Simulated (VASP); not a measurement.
# CoPdO2 (R-3m) in VASP: further runs

The runs below take CoPdO2 through single point, with PBEsol.

Program: VASP 6.6.1. These are calculated values, not measurements. Logs are shortened: lines on timing, memory, paths and dates and some standing lists are left out, and cuts for length are marked.

## Step 1: The cell of the first run

It takes space group R-3m (No. 166, trigonal). The conventional cell has a = 2.815 Å, b = 2.815 Å, c = 17.623 Å, α = 90.00°, β = 90.00°, γ = 120.00°. Within 2.5 Å of Co (site symmetry -3m) lie 6 O at 1.88 Å. Pd (site symmetry -3m) has 2 O at 1.98 Å within 2.6 Å. Within 2.6 Å of O (site symmetry 3m) lie 3 Co at 1.88 Å and 1 Pd at 1.98 Å and 3 O at 2.51 Å.

## Step 2: Single point, PBEsol

INCAR reads:

```
SYSTEM = CoPdO2
  ALGO = Normal
  EDIFF = 1E-6
  ENCUT = 520
  GGA = PS
  ISIF = 2
  ISMEAR = 0
  ISYM = 0
  LASPH = .True.
  LCHARG = .False.
  LREAL = .False.
  LWAVE = .False.
  NBANDS = 24
  NELM = 80
  PREC = Accurate
  SIGMA = 0.1
```

KPOINTS reads:

```
k-points
0
Gamma
  12 12 6
  0 0 0
```

POSCAR reads:

```
CoPdO2
1.0
    2.8148568970      0.0000000000      0.0000000000
   -1.4074284485      2.4377375808      0.0000000000
    1.4074284485      0.8125791936      5.8743589464
Co Pd O
1 1 2
Direct
    0.0000000000      0.5000000000      0.5000000000
    0.0000000000      0.0000000000      0.0000000000
    0.7748508182      0.8874254091      0.3377237727
    0.2251491818      0.1125745909      0.6622762273
```

Potentials or basis: VASP PAW PBE potentials, release 64 (Co, Pd, O).

Run with:

```
$ cat potpaw_PBE.64/Co/POTCAR potpaw_PBE.64/Pd/POTCAR potpaw_PBE.64/O/POTCAR > POTCAR
$ mpirun -np 1 vasp_std > vasp.out
```

OUTCAR:

```text
SYSTEM = CoPdO2
   EDIFF = 1E-6
   ENCUT = 520
   GGA = PS
   ISIF = 2
   ISMEAR = 0
   ISYM = 0
   LASPH = .True.
   LREAL = .False.
   NELM = 80
   PREC = Accurate

 ion  position               nearest neighbor table
   1  0.000  0.500  0.500-   4 1.88   3 1.88   4 1.88   3 1.88   3 1.88   4 1.88
   2  0.000  0.000  0.000-   3 1.98   4 1.98
   3  0.775  0.887  0.338-   1 1.88   1 1.88   1 1.88   2 1.98
   4  0.225  0.113  0.662-   1 1.88   1 1.88   1 1.88   2 1.98

IMPORTANT INFORMATION: All symmetrisations will be switched off!
NOSYMM: (Re-)initialisation of all symmetry stuff for point group C_1.

----------------------------------------------------------------------------------------

                                     Primitive cell

  volume of cell :      40.3092

  direct lattice vectors                    reciprocal lattice vectors
     2.814856897  0.000000000  0.000000000     0.355257847  0.205108213 -0.113487561
    -1.407428448  2.437737581  0.000000000     0.000000000  0.410216427 -0.056743780
     1.407428448  0.812579194  5.874358946     0.000000000  0.000000000  0.170231341

  length of vectors
     2.814856897  2.814856897  6.095017048     0.425625356  0.414122414  0.170231341

  position of ions in fractional coordinates (direct lattice)
     0.000000000  0.500000000  0.500000000
     0.000000000  0.000000000  0.000000000
     0.774850818  0.887425409  0.337723773
     0.225149182  0.112574591  0.662276227

  ion indices of the primitive-cell ions
   primitive index   ion index
                 1           1
                 2           2
                 3           3
                 4           4

----------------------------------------------------------------------------------------

 KPOINTS: k-points

Automatic generation of k-mesh.
 Grid dimensions read from file:
 generate k-points for:   12   12    6

 Generating k-lattice:

  Cartesian coordinates                     Fractional coordinates (reciprocal lattice)
     0.029604821  0.017092351 -0.009457297     0.083333333 -0.000000000  0.000000000
     0.000000000  0.034184702 -0.004728648     0.000000000  0.083333333  0.000000000
     0.000000000  0.000000000  0.028371890     0.000000000  0.000000000  0.166666667

  Length of vectors
     0.035468780  0.034510201  0.028371890

  Shift w.r.t. Gamma in fractional coordinates (k-lattice)
     0.000000000  0.000000000  0.000000000

 -----------------------------------------------------------------------------
|                                                                             |
|           W    W    AA    RRRRR   N    N  II  N    N   GGGG   !!!           |
|           W    W   A  A   R    R  NN   N  II  NN   N  G    G  !!!           |
|           W    W  A    A  R    R  N N  N  II  N N  N  G       !!!           |
|           W WW W  AAAAAA  RRRRR   N  N N  II  N  N N  G  GGG   !            |
|           WW  WW  A    A  R   R   N   NN  II  N   NN  G    G                |
|           W    W  A    A  R    R  N    N  II  N    N   GGGG   !!!           |
|                                                                             |
|     Your reciprocal lattice and k-lattice belong to different lattice       |
|     classes:                                                                |
|                                                                             |
|        The reciprocal lattice is rhombohedral (trigonal),                   |
|        whereas your k-lattice is base-centered monoclinic.                  |
|                                                                             |
|     Results are often still useful ...                                      |
|                                                                             |
 -----------------------------------------------------------------------------

 WARNING: IBZKPT: internal override: KBLOWUP is changed to .FALSE.
      ... skipping the blow-up phase ...

 Subroutine IBZKPT returns following result:
 ===========================================

 Found    436 irreducible k-points:

 Following reciprocal coordinates:
            Coordinates               Weight
  0.000000  0.000000  0.000000      1.000000
  0.083333 -0.000000 -0.000000      2.000000
  0.166667 -0.000000 -0.000000      2.000000
  0.250000 -0.000000  0.000000      2.000000
  0.333333 -0.000000 -0.000000      2.000000
  0.416667  0.000000  0.000000      2.000000
[... 16 lines left out ...]
  0.250000  0.166667 -0.000000      2.000000
  0.333333  0.166667  0.000000      2.000000
 [... further k-points ...]
   k-points           NKPTS =    436   k-points in BZ     NKDIM =    436   number of bands    NBANDS=     24
   number of dos      NEDOS =    301   number of ions     NIONS =      4
   total plane-waves  NPLWV =  27648
   dimension x,y,z NGX =    24 NGY =   24 NGZ =   48
   dimension x,y,z NGXF=    48 NGYF=   48 NGZF=   96
   ions per type =               1   1   2
   NGX,Y,Z   is equivalent  to a cutoff of  14.17, 14.17, 13.09 a.u.
   NGXF,Y,Z  is equivalent  to a cutoff of  28.35, 28.35, 26.18 a.u.
 SYSTEM =  CoPdO2
   PREC   = accura    normal or accurate (medium, high low for compatibility)
   ISTART =      0    job   : 0-new  1-cont  2-samecut
   ICHARG =      2    charge: 1-file 2-atom 10-const
   ISPIN  =      1    spin polarized calculation?
   LNONCOLLINEAR =      F non collinear calculations
   LSORBIT =      F    spin-orbit coupling
   LASPH  =      T    aspherical Exc in radial PAW
   ENCUT  =  520.0 eV  38.22 Ry    6.18 a.u.   5.23  5.23 11.33*2*pi/ulx,y,z
   NELM   =     80;   NELMIN=  2; NELMDL= -5     # of ELM steps
   EDIFF  = 0.1E-05   stopping-criterion for ELM
   LREAL  =      F    real-space projection
   EDIFFG = 0.1E-04   stopping-criterion for IOM
   NSW    =      0    number of steps for IOM
   IBRION =     -1    ionic relax: 0-MD 1-quasi-New 2-CG
   NFREE  =      0    steps in history (QN), initial steepest desc. (CG)
   ISIF   =      2    stress and relaxation
   ISYM   =      0    0-nonsym 1-usesym 2-fastsym
   POTIM  = 0.5000    time-step for ionic-motion
   TEBEG  =    0.0;   TEEND  =   0.0 temperature during run
   PSTRESS=    0.0 pullay stress
   NELECT =      31.0000    total number of electrons
   NUPDOWN=      -1.0000    fix difference up-down
   EMIN   =  10.00;   EMAX   =-10.00  energy-range for DOS
   EFERMI =   0.00;   METHOD = LEGACY
   ISMEAR =     0;   SIGMA  =   0.10  broadening in eV -4-tet -1-fermi 0-gaus
   EFERMI_NEDOS =   21; number of points for ismear=-14 and -15
   IALGO  =     38    algorithm
   IMIX   =      4    mixing-type and parameters
     AMIX     =   0.40;   BMIX     =  1.00
     AMIX_MAG =   1.60;   BMIX_MAG =  1.00
  volume/ion in A,a.u.               =      10.08        68.00
  Fermi-wavevector in a.u.,A,eV,Ry     =   1.499895  2.834390 30.608816  2.249685
  Thomas-Fermi vector in A             =   2.611466
   LORBIT       =      0    0 simple, 1 ext, 2 COOP (PROOUT), +10 PAW based schemes
   GGA     = PS    functional components
   LHFCALC =     F    Hartree Fock is set to
   AEXX    =    0.0000 exact exchange contribution
   IVDW    =     0    specifies the selected vdW correction
   LEPSILON=     F    determine dielectric tensor
   LRPA    =     F    only Hartree local field effects (RPA)
 non-spin polarized calculation
 Gauss-broadening in eV      SIGMA  =   0.10
  energy-cutoff  :      520.00
  volume of cell :       40.31
 maximum number of plane-waves:      1102
 NGX is ok and might be reduce to    24

 number of electron      31.0000001 magnetization

 Free energy of the ion-electron system (eV)
  ---------------------------------------------------
  ext. energy  EPLUGINS =         0.00000000
  ---------------------------------------------------
  free energy    TOTEN  =       -27.75704083 eV

  energy without entropy =      -27.74855927  energy(sigma->0) =      -27.75280005

 E-fermi :   8.1501     XC(G=0): -12.8653

 val. band max:        8.1469798652   @ k =   0.3333   0.0833   0.3333
 cond. band min:       8.1620215165   @ k =  -0.4167   0.3333   0.0000
 fundamental gap:      0.0150416513
 Fermi energy:         8.1501474328

 k-point     1 :       0.0000    0.0000    0.0000
  band No.  band energies     occupation
      1     -13.1371      2.00000
      2     -11.1099      2.00000
      3      -0.8287      2.00000
      4       1.7166      2.00000
      5       1.7166      2.00000
      6       2.7274      2.00000
[... 16 lines left out ...]
     23      25.3018      0.00000
     24      25.9333      0.00000

 k-point     2 :       0.0833   -0.0000   -0.0000
  band No.  band energies     occupation
      1     -13.0487      2.00000
      2     -11.1103      2.00000
      3      -0.7170      2.00000
      4       1.5103      2.00000
      5       1.7592      2.00000
      6       2.8711      2.00000
[... 16 lines left out ...]
     23      24.9549      0.00000
     24      25.1655      0.00000

 k-point     3 :       0.1667   -0.0000   -0.0000
  band No.  band energies     occupation
      1     -12.7978      2.00000
      2     -11.1124      2.00000
      3      -0.4205      2.00000
      4       1.1153      2.00000
      5       1.8732      2.00000
      6       3.0290      2.00000
[... 16 lines left out ...]
     23      23.4668      0.00000
     24      23.9128      0.00000
[... 514 lines left out ...]
 k-point    23 :       0.2500    0.1667   -0.0000
  band No.  band energies     occupation
      1     -11.8695      2.00000
      2     -11.1391      2.00000
      3       0.1064      2.00000
      4       0.9860      2.00000
      5       1.4219      2.00000
      6       2.1078      2.00000
[... 16 lines left out ...]
     23      21.4580      0.00000
     24      21.7560      0.00000

 k-point    24 :       0.3333    0.1667    0.0000
  band No.  band energies     occupation
      1     -11.5529      2.00000
      2     -11.1828      2.00000
      3      -0.0740      2.00000
      4       1.0862      2.00000
      5       1.3007      2.00000
      6       2.1410      2.00000
[... 16 lines left out ...]
     23      21.3417      0.00000
     24      21.7023      0.00000

 [... further k-points ...]

------------------------ aborting loop because EDIFF is reached ----------------------------------------

  FORCE on cell =-STRESS in cart. coord.  units (eV):
  Direction    XX          YY          ZZ          XY          YZ          ZX
  --------------------------------------------------------------------------------------
  -------------------------------------------------------------------------------------
  Total        0.0105638      0.0103833      0.1029419      0.0001435     -0.0000254     -0.0000448
  in kB        0.4198826      0.4127079      4.0916567      0.0057023     -0.0010097     -0.0017800
  external PRESSURE =       1.6414157 kB  Pullay stress =       0.0000000 kB

 VOLUME and BASIS-vectors are now :
 -----------------------------------------------------------------------------
  energy-cutoff  :      520.00
  volume of cell :       40.31
      direct lattice vectors                 reciprocal lattice vectors
     2.814856897  0.000000000  0.000000000     0.355257847  0.205108213 -0.113487561
    -1.407428448  2.437737581  0.000000000     0.000000000  0.410216427 -0.056743780
     1.407428448  0.812579194  5.874358946     0.000000000  0.000000000  0.170231341

 POSITION                                       TOTAL-FORCE (eV/Angst)
 -----------------------------------------------------------------------------------
      0.00000      1.62516      2.93718        -0.000000     -0.000000      0.000014
      0.00000      0.00000      0.00000         0.000000     -0.000000     -0.000018
      1.40743      2.43774      1.98391         0.000185      0.000107     -0.025779
      1.40743      0.81258      3.89045        -0.000185     -0.000107      0.025783
 -----------------------------------------------------------------------------------
    total drift:                                0.000001      0.000000     -0.000051

  FREE ENERGIE OF THE ION-ELECTRON SYSTEM (eV)
  ---------------------------------------------------
  free  energy   TOTEN  =       -27.7570408324 eV

  energy  without entropy=      -27.7485592680  energy(sigma->0) =      -27.75280005
```

Run time: 3.5 min. Hardware: 1 thread of Intel Xeon 6975P-C (Granite Rapids), shared host; peak memory 0.52 GiB.

What came out:

```
Free energy            : -27.7570 eV
Pressure               : 0.2 GPa
Largest force          : 0.026 eV/Å
Band gap on the k mesh : zero (an odd number of electrons rules out a gap without spin polarisation)
```

Forces on the atoms (eV/Å):
```
Co   0.000  0.000  0.000
Pd   0.000  0.000  0.000
O    0.000  0.000 -0.026
O    0.000  0.000  0.026
```

Stress tensor (GPa, compression positive):
```
0.04 0.00 0.00
0.00 0.04 0.00
0.00 0.00 0.41
```

Caveat: the PAW data sets were made with another functional, which shifts forces and pressure a little; an odd number of electrons without spin polarisation forces a metal; a magnetic or distorted state may lie lower; the run has no spin polarisation; semilocal functionals often make such compounds metallic where correlation or magnetic order opens a gap, which also shifts bond lengths. Spin polarisation is off, so any magnetic state and its effect on volume and gap are missing.

## Step 3: Single point, PBEsol

INCAR reads:

```
ALGO = Normal ; EDIFF = 1E-7
ENCUT = 520 ; GGA = PS
ISIF = 2 ; ISMEAR = 0
LASPH = True ; LCHARG = False
LREAL = False ; LWAVE = False
NBANDS = 24 ; NELM = 60
PREC = Accurate ; SIGMA = 0.1
```

KPOINTS reads:

```
k-points
0
Gamma
  18 18 18
```

POSCAR reads:

```
CoPdO2
1.0
    1.4074284485      0.8125791936      5.8743589464
   -1.4074284485      0.8125791936      5.8743589464
    0.0000000000     -1.6251583872      5.8743589464
Co Pd O
1 1 2
Direct
    0.5000000000      0.5000000000      0.5000000000
    0.0000000000      0.0000000000      0.0000000000
    0.1125745909      0.1125745909      0.1125745909
    0.8874254091      0.8874254091      0.8874254091
```

Potentials or basis: VASP PAW PBE potentials, release 64 (Co, Pd, O).

Run with:

```
$ cat potpaw_PBE.64/Co/POTCAR potpaw_PBE.64/Pd/POTCAR potpaw_PBE.64/O/POTCAR > POTCAR
$ mpirun -np 1 vasp_std > vasp.out
```

OUTCAR:

```text
EDIFF = 1E-7
   ENCUT = 520
   GGA = PS
   ISIF = 2
   ISMEAR = 0
   LASPH = True
   LREAL = False
   NELM = 60
   PREC = Accurate

 ion  position               nearest neighbor table
   1  0.500  0.500  0.500-   3 1.88   4 1.88   3 1.88   3 1.88   4 1.88   4 1.88
   2  0.000  0.000  0.000-   3 1.98   4 1.98
   3  0.113  0.113  0.113-   1 1.88   1 1.88   1 1.88   2 1.98
   4  0.887  0.887  0.887-   1 1.88   1 1.88   1 1.88   2 1.98

  LATTYP: Found a trigonal (rhomboedric) cell.
 ALAT       =     6.0950170479
 COS(alpha) =     0.8933568912

  Lattice vectors:

 A1 = (   1.4074284485,   0.8125791936,   5.8743589464)
 A2 = (  -1.4074284485,   0.8125791936,   5.8743589464)
 A3 = (   0.0000000000,  -1.6251583872,   5.8743589464)

Analysis of symmetry for initial positions (statically):
=====================================================================
 Subroutine PRICEL returns:
 Original cell was already a primitive cell.

 Routine SETGRP: Setting up the symmetry group for a
 trigonal (rhombohedral) supercell.

[... 168 lines left out ...]

  energy without entropy =      -27.75985843  energy(sigma->0) =      -27.76191492

 E-fermi :   8.0206     XC(G=0): -12.8660

 val. band max:        7.9988658505   @ k =  -0.3333   0.2778   0.2778
 cond. band min:       8.1499358371   @ k =   0.4444   0.3889  -0.0000
 fundamental gap:      0.1510699867
 Fermi energy:         8.0206101742

 k-point     1 :       0.0000    0.0000    0.0000
  band No.  band energies     occupation
      1     -13.1540      2.00000
      2     -11.1264      2.00000
      3      -0.8415      2.00000
      4       1.6957      2.00000
      5       1.6957      2.00000
      6       2.7489      2.00000
[... 637 lines left out ...]
     23      22.2557      0.00000
     24      22.7590      0.00000

 [... further k-points ...]

------------------------ aborting loop because EDIFF is reached ----------------------------------------

  FORCE on cell =-STRESS in cart. coord.  units (eV):
  Direction    XX          YY          ZZ          XY          YZ          ZX
  --------------------------------------------------------------------------------------
  -------------------------------------------------------------------------------------
  Total       -0.0204663     -0.0204663     -0.0590319      0.0000000      0.0000000      0.0000000
  in kB       -0.8134769     -0.8134769     -2.3463543      0.0000000      0.0000000      0.0000000
  external PRESSURE =      -1.3244360 kB  Pullay stress =       0.0000000 kB

 VOLUME and BASIS-vectors are now :
 -----------------------------------------------------------------------------
  energy-cutoff  :      520.00
  volume of cell :       40.31
      direct lattice vectors                 reciprocal lattice vectors
     1.407428448  0.812579194  5.874358946     0.355257847  0.205108213  0.056743780
    -1.407428448  0.812579194  5.874358946    -0.355257847  0.205108213  0.056743780
     0.000000000 -1.625158387  5.874358946     0.000000000 -0.410216427  0.056743780

 POSITION                                       TOTAL-FORCE (eV/Angst)
 -----------------------------------------------------------------------------------
      0.00000      0.00000      8.81154         0.000000     -0.000000      0.000000
      0.00000      0.00000      0.00000        -0.000000      0.000000      0.000000
      0.00000      0.00000      1.98391        -0.000000      0.000000     -0.044466
      0.00000      0.00000     15.63917        -0.000000      0.000000      0.044466
 -----------------------------------------------------------------------------------
    total drift:                               -0.000000     -0.000000     -0.000000

  FREE ENERGIE OF THE ION-ELECTRON SYSTEM (eV)
  ---------------------------------------------------
  free  energy   TOTEN  =       -27.7639714179 eV

  energy  without entropy=      -27.7598584320  energy(sigma->0) =      -27.76191492
```

stdout:

```text
POSCAR found type information on POSCAR CoPdO
 POSCAR found :  3 types and       4 ions
 scaLAPACK will be used
 -----------------------------------------------------------------------------
|                                                                             |
|                                                                             |
|     You enforced a specific xc type in the INCAR file but a different       |
|     I HOPE YOU KNOW WHAT YOU ARE DOING!                                     |
|                                                                             |
 -----------------------------------------------------------------------------

 LDA part: xc-table for (Slater+PW92), standard interpolation
 POSCAR, INCAR and KPOINTS ok, starting setup
 FFT: planning ... GRIDC
 FFT: planning ... GRID_SOFT
 FFT: planning ... GRID
 WAVECAR not read
 entering main loop
```

Wall time 21 min (1 thread of Intel Xeon 6975P-C (Granite Rapids), shared host); peak memory 0.78 GiB.

What came out:

| Property | Result |
| --- | --- |
| Free energy | -27.7640 eV |
| Pressure | -0.1 GPa |
| Largest force | 0.044 eV/Å |
| Band gap on the k mesh | zero (an odd number of electrons rules out a gap without spin polarisation) |

Forces in eV/Å, atoms in the order of the input:
```
Co   0.000  0.000  0.000
Pd   0.000  0.000  0.000
O    0.000  0.000 -0.044
O    0.000  0.000  0.044
```

Stress tensor (GPa, compression positive):
```
-0.08  0.00  0.00
 0.00 -0.08  0.00
 0.00  0.00 -0.23
```

Levels at points of the mesh, in eV from the Fermi level:
```csv
k point,band 13,band 14,band 15,band 16,band 17,band 18,band 19,band 20
"(0.00, 0.00, 0.00)",-1.71,-1.47,-1.47,-0.97,2.17,2.17,3.06,6.36
"(0.50, 0.00, 0.00)",-0.98,-0.70,-0.29,0.86,1.38,1.71,3.43,8.42
"(0.50, 0.50, 0.00)",-0.97,-0.77,-0.29,0.21,2.04,2.17,3.44,9.23
"(0.50, 0.50, 0.50)",-1.60,-0.75,-0.75,-0.46,1.84,1.84,4.22,5.29
```

Caveat: the PAW data sets were made with another functional, which shifts forces and pressure a little; an odd number of electrons without spin polarisation forces a metal; a magnetic or distorted state may lie lower; the run has no spin polarisation; semilocal functionals often make such compounds metallic where correlation or magnetic order opens a gap, which also shifts bond lengths.

The gap in the log of VASP goes by the Fermi energy; the results here count the filled bands.